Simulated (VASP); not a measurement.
# Ca (Fd-3m) in VASP: notebook

The runs below take Ca through single point, with LDA.

All numbers are computed with VASP 6.6.1; they aren't measurements. Logs are shortened: lines on timing, memory, paths and dates and some standing lists are left out, and cuts for length are marked.

## 1. The cell of the first run

It takes space group Fd-3m (No. 227, cubic). The conventional cell has a = 5.138 Å, b = 5.138 Å, c = 5.138 Å, α = 90.00°, β = 90.00°, γ = 90.00°. Within 2.9 Å of Ca (site symmetry -43m) lie 4 Ca at 2.22 Å.

This isn't the form of Ca at room conditions, which is fcc.

## 2. Single point, LDA

INCAR

```
SYSTEM = Ca
PREC = Accurate
ENCUT = 500
EDIFF = 1E-6
ISMEAR = -1
SIGMA = 0.05
LREAL = .False.
LASPH = .True.
NELM = 120
ALGO = Normal
ISIF = 2
LWAVE = .False.
LCHARG = .False.
GGA = CA
NBANDS = 17
GGA_COMPAT = .False.
```

KPOINTS

```
Automatic mesh
0
Gamma
  12 12 12
  0 0 0
```

POSCAR

```
Ca
1.0
    0.0000000000      2.5689324598      2.5689324598
    2.5689324598      0.0000000000      2.5689324598
    2.5689324598      2.5689324598      0.0000000000
Ca
2
Direct
   -0.1250000000     -0.1250000000     -0.1250000000
    0.1250000000      0.1250000000      0.1250000000
```

Potentials or basis: VASP PAW LDA potentials, release 64 (Ca_sv).

Launch:

```console
$ cat potpaw_LDA.64/Ca_sv/POTCAR > POTCAR
$ mpirun -np 1 vasp_std > vasp.out
```

OUTCAR:

```text
SYSTEM = Ca
   PREC = Accurate
   ENCUT = 500
   EDIFF = 1E-6
   ISMEAR = -1
   LREAL = .False.
   LASPH = .True.
   NELM = 120
   ISIF = 2
   GGA = CA

 ion  position               nearest neighbor table
   1  0.875  0.875  0.875-   2 2.22   2 2.22   2 2.22   2 2.22
   2  0.125  0.125  0.125-   1 2.22   1 2.22   1 2.22   1 2.22

  LATTYP: Found a face centered cubic cell.
 ALAT       =     5.1378649196

  Lattice vectors:

 A1 = (   0.0000000000,   2.5689324598,   2.5689324598)
 A2 = (   2.5689324598,   0.0000000000,   2.5689324598)
 A3 = (   2.5689324598,   2.5689324598,   0.0000000000)

Analysis of symmetry for initial positions (statically):
=====================================================================
 Subroutine PRICEL returns:
 Original cell was already a primitive cell.

 Routine SETGRP: Setting up the symmetry group for a
 face centered cubic supercell.

 Subroutine GETGRP returns: Found 48 space group operations
 (whereof 12 operations were pure point group operations)
 out of a pool of 48 trial point group operations.

The static configuration has the point symmetry D_3d.
 The point group associated with its full space group is O_h .

Analysis of symmetry for dynamics (positions and initial velocities):
=====================================================================
 Subroutine PRICEL returns:
 Original cell was already a primitive cell.

 Routine SETGRP: Setting up the symmetry group for a
 face centered cubic supercell.

 Subroutine GETGRP returns: Found 48 space group operations
 (whereof 12 operations were pure point group operations)
 out of a pool of 48 trial point group operations.

The dynamic configuration has the point symmetry D_3d.
 The point group associated with its full space group is O_h .

 Subroutine INISYM returns: Found 48 space group operations
 (whereof 12 operations are pure point group operations),
 and found     1 'primitive' translations

----------------------------------------------------------------------------------------

                                     Primitive cell

  volume of cell :      33.9069

  direct lattice vectors                    reciprocal lattice vectors
     0.000000000  2.568932460  2.568932460    -0.194633377  0.194633377  0.194633377
     2.568932460  0.000000000  2.568932460     0.194633377 -0.194633377  0.194633377
     2.568932460  2.568932460  0.000000000     0.194633377  0.194633377 -0.194633377

  length of vectors
     3.633019125  3.633019125  3.633019125     0.337114898  0.337114898  0.337114898

  position of ions in fractional coordinates (direct lattice)
     0.875000000  0.875000000  0.875000000
     0.125000000  0.125000000  0.125000000

  ion indices of the primitive-cell ions
   primitive index   ion index
                 1           1
                 2           2

----------------------------------------------------------------------------------------

 KPOINTS: Automatic mesh

Automatic generation of k-mesh.
 Grid dimensions read from file:
 generate k-points for:   12   12   12

 Generating k-lattice:

  Cartesian coordinates                     Fractional coordinates (reciprocal lattice)
    -0.016219448  0.016219448  0.016219448     0.083333333  0.000000000  0.000000000
     0.016219448 -0.016219448  0.016219448     0.000000000  0.083333333  0.000000000
     0.016219448  0.016219448 -0.016219448     0.000000000  0.000000000  0.083333333

  Length of vectors
     0.028092908  0.028092908  0.028092908

  Shift w.r.t. Gamma in fractional coordinates (k-lattice)
     0.000000000  0.000000000  0.000000000

 Subroutine IBZKPT returns following result:
 ===========================================

 Found     72 irreducible k-points:

 Following reciprocal coordinates:
            Coordinates               Weight
  0.000000  0.000000  0.000000      1.000000
  0.083333  0.000000  0.000000      8.000000
  0.166667  0.000000  0.000000      8.000000
  0.250000  0.000000  0.000000      8.000000
  0.333333  0.000000  0.000000      8.000000
  0.416667  0.000000  0.000000      8.000000
[... 16 lines left out ...]
  0.500000  0.166667  0.000000     24.000000
 -0.416667  0.166667  0.000000     24.000000
 [... further k-points ...]
   k-points           NKPTS =     72   k-points in BZ     NKDIM =     72   number of bands    NBANDS=     17
   number of dos      NEDOS =    301   number of ions     NIONS =      2
   total plane-waves  NPLWV =  21952
   dimension x,y,z NGX =    28 NGY =   28 NGZ =   28
   dimension x,y,z NGXF=    56 NGYF=   56 NGZF=   56
   ions per type =               2
   NGX,Y,Z   is equivalent  to a cutoff of  12.81, 12.81, 12.81 a.u.
   NGXF,Y,Z  is equivalent  to a cutoff of  25.63, 25.63, 25.63 a.u.
 SYSTEM =  Ca
   PREC   = accura    normal or accurate (medium, high low for compatibility)
   ISTART =      0    job   : 0-new  1-cont  2-samecut
   ICHARG =      2    charge: 1-file 2-atom 10-const
   ISPIN  =      1    spin polarized calculation?
   LNONCOLLINEAR =      F non collinear calculations
   LSORBIT =      F    spin-orbit coupling
   LASPH  =      T    aspherical Exc in radial PAW
   ENCUT  =  500.0 eV  36.75 Ry    6.06 a.u.   6.62  6.62  6.62*2*pi/ulx,y,z
   NELM   =    120;   NELMIN=  2; NELMDL= -5     # of ELM steps
   EDIFF  = 0.1E-05   stopping-criterion for ELM
   LREAL  =      F    real-space projection
[... 7 lines left out ...]
   TEBEG  =    0.0;   TEEND  =   0.0 temperature during run
   PSTRESS=    0.0 pullay stress
   NELECT =      20.0000    total number of electrons
   NUPDOWN=      -1.0000    fix difference up-down
   EMIN   =  10.00;   EMAX   =-10.00  energy-range for DOS
   EFERMI =   0.00;   METHOD = LEGACY
   ISMEAR =    -1;   SIGMA  =   0.05  broadening in eV -4-tet -1-fermi 0-gaus
   EFERMI_NEDOS =   21; number of points for ismear=-14 and -15
   IALGO  =     38    algorithm
   IMIX   =      4    mixing-type and parameters
     AMIX     =   0.40;   BMIX     =  1.00
     AMIX_MAG =   1.60;   BMIX_MAG =  1.00
  volume/ion in A,a.u.               =      16.95       114.41
  Fermi-wavevector in a.u.,A,eV,Ry     =   1.372952  2.594504 25.646958  1.884998
  Thomas-Fermi vector in A             =   2.498513
   LORBIT       =      0    0 simple, 1 ext, 2 COOP (PROOUT), +10 PAW based schemes
   GGA     = CA    functional components
   LHFCALC =     F    Hartree Fock is set to
   AEXX    =    0.0000 exact exchange contribution
   IVDW    =     0    specifies the selected vdW correction
   LEPSILON=     F    determine dielectric tensor
   LRPA    =     F    only Hartree local field effects (RPA)
 non-spin polarized calculation
  energy-cutoff  :      500.00
  volume of cell :       33.91
 maximum number of plane-waves:       883
   NGX = 13   NGY = 13   NGZ = 13

 number of electron      20.0000003 magnetization

 Free energy of the ion-electron system (eV)
  ---------------------------------------------------
  ext. energy  EPLUGINS =         0.00000000
  ---------------------------------------------------
  free energy    TOTEN  =         0.62100609 eV

  energy without entropy =        0.62734905  energy(sigma->0) =        0.62417757

 E-fermi :   6.0723     XC(G=0): -11.4109

 val. band max:        6.0627386592   @ k =  -0.3333   0.2500   0.0000
 cond. band min:       6.1150307724   @ k =   0.1667   0.0000   0.0000
 fundamental gap:      0.0522921131
 Fermi energy:         6.0722583424

 k-point     1 :       0.0000    0.0000    0.0000
  band No.  band energies     occupation
      1     -35.8254      2.00000
      2     -32.6445      2.00000
      3     -17.1426      2.00000
      4     -17.1426      2.00000
      5     -17.1426      2.00000
      6     -14.4898      2.00000
[... 9 lines left out ...]
     16      11.6452      0.00000
     17      11.6452      0.00000

 k-point     2 :       0.0833    0.0000    0.0000
  band No.  band energies     occupation
      1     -35.7900      2.00000
      2     -32.6928      2.00000
      3     -17.1775      2.00000
      4     -17.1775      2.00000
      5     -17.1542      2.00000
      6     -14.4640      2.00000
[... 9 lines left out ...]
     16      11.5691      0.00000
     17      11.5691      0.00000

 k-point     3 :       0.1667    0.0000    0.0000
  band No.  band energies     occupation
      1     -35.6876      2.00000
      2     -32.8302      2.00000
      3     -17.2674      2.00000
      4     -17.2674      2.00000
      5     -17.1911      2.00000
      6     -14.3848      2.00000
[... 9 lines left out ...]
     16      11.4576      0.00000
     17      11.4576      0.00000

 k-point     4 :       0.2500    0.0000    0.0000
  band No.  band energies     occupation
      1     -35.5307      2.00000
      2     -33.0342      2.00000
      3     -17.3799      2.00000
      4     -17.3799      2.00000
      5     -17.2519      2.00000
      6     -14.2580      2.00000
[... 9 lines left out ...]
     16      11.6670      0.00000
     17      11.6670      0.00000
[... 343 lines left out ...]
      1     -35.1582      2.00000
      2     -33.4896      2.00000
      3     -17.8653      2.00000
      4     -17.6949      2.00000
      5     -16.7521      2.00000
      6     -14.6537      2.00000
[... 9 lines left out ...]
     16      11.6235      0.00000
     17      12.7762      0.00000

 k-point    23 :       0.5000    0.1667    0.0000
  band No.  band energies     occupation
      1     -35.0106      2.00000
      2     -33.6602      2.00000
      3     -17.9750      2.00000
      4     -17.7054      2.00000
      5     -16.7590      2.00000
      6     -14.5715      2.00000
[... 9 lines left out ...]
     16      12.2170      0.00000
     17      12.7670      0.00000

 k-point    24 :      -0.4167    0.1667    0.0000
  band No.  band energies     occupation
      1     -34.9889      2.00000
      2     -33.6848      2.00000
      3     -18.0159      2.00000
      4     -17.6650      2.00000
      5     -16.7874      2.00000
      6     -14.5105      2.00000
[... 9 lines left out ...]
     16      12.3098      0.00000
     17      12.6781      0.00000

 [... further k-points ...]

------------------------ aborting loop because EDIFF is reached ----------------------------------------

  FORCE on cell =-STRESS in cart. coord.  units (eV):
  Direction    XX          YY          ZZ          XY          YZ          ZX
  --------------------------------------------------------------------------------------
  -------------------------------------------------------------------------------------
  Total        8.0359264      8.0359264      8.0359264      0.0000000     -0.0000000     -0.0000000
  in kB      379.7156319    379.7156319    379.7156319      0.0000000     -0.0000000     -0.0000000
  external PRESSURE =     379.7156319 kB  Pullay stress =       0.0000000 kB

 VOLUME and BASIS-vectors are now :
 -----------------------------------------------------------------------------
  energy-cutoff  :      500.00
  volume of cell :       33.91
      direct lattice vectors                 reciprocal lattice vectors
     0.000000000  2.568932460  2.568932460    -0.194633377  0.194633377  0.194633377
     2.568932460  0.000000000  2.568932460     0.194633377 -0.194633377  0.194633377
     2.568932460  2.568932460  0.000000000     0.194633377  0.194633377 -0.194633377

 POSITION                                       TOTAL-FORCE (eV/Angst)
 -----------------------------------------------------------------------------------
      4.49563      4.49563      4.49563        -0.000000      0.000000      0.000000
      0.64223      0.64223      0.64223         0.000000     -0.000000     -0.000000
 -----------------------------------------------------------------------------------
    total drift:                                0.000000     -0.000000     -0.000000

  FREE ENERGIE OF THE ION-ELECTRON SYSTEM (eV)
  ---------------------------------------------------
  free  energy   TOTEN  =         0.6210060870 eV

  energy  without entropy=        0.6273490536  energy(sigma->0) =        0.62417757
```

Run time: 31 s. Hardware: 1 thread of Intel Xeon 8481C, shared host; peak memory 0.16 GiB.

What came out:

```yaml
Free_energy: 0.6210 eV
Pressure: 38.0 GPa
Band_gap_on_the_k_mesh: zero (bands 10 and 11 overlap by 0.55 eV)
```

Caveat: the cell stands under pressure.

## 3. Single point, LDA

INCAR: that of step 2 with these lines changed.

```diff
@@ -13,3 +13,2 @@
 LCHARG = .False.
-GGA = CA
 NBANDS = 17
```

KPOINTS

```
regular mesh
0
Gamma
  12 12 12
  0 0 0
```

POSCAR

```
Ca
1.0
    0.0000000000      2.5694086257      2.5694086257
    2.5694086257      0.0000000000      2.5694086257
    2.5694086257      2.5694086257      0.0000000000
Ca
2
Direct
   -0.1250000000     -0.1250000000     -0.1250000000
    0.1250000000      0.1250000000      0.1250000000
```

Potentials or basis: VASP PAW LDA potentials, release 64 (Ca_sv).

Launch:

```console
$ cat potpaw_LDA.64/Ca_sv/POTCAR > POTCAR
$ mpirun -np 1 vasp_std > vasp.out
```

Run time: 46 s. Hardware: 1 thread of Intel Xeon 8481C, shared host; peak memory 0.16 GiB.

It converged, with:

| Property | Result |
| --- | --- |
| Free energy | 0.6165 eV |
| Pressure | 37.9 GPa |
| Band gap on the k mesh | zero (bands 10 and 11 overlap by 0.55 eV) |

Levels at points of the mesh, in eV from the Fermi level:
```tsv
k point	band 7	band 8	band 9	band 10	band 11	band 12	band 13	band 14
(0.00, 0.00, 0.00)	-20.56	-20.56	-3.45	0.33	0.33	2.51	2.51	2.51
(0.50, 0.00, 0.00)	-20.00	-20.00	-0.91	0.40	0.40	0.76	2.01	2.01
(0.50, 0.50, 0.00)	-19.39	-19.39	-1.81	-1.81	2.09	2.09	4.27	4.27
```

Caveat: the cell stands under pressure.

The gap in the log of VASP goes by the Fermi energy; the results here count the filled bands.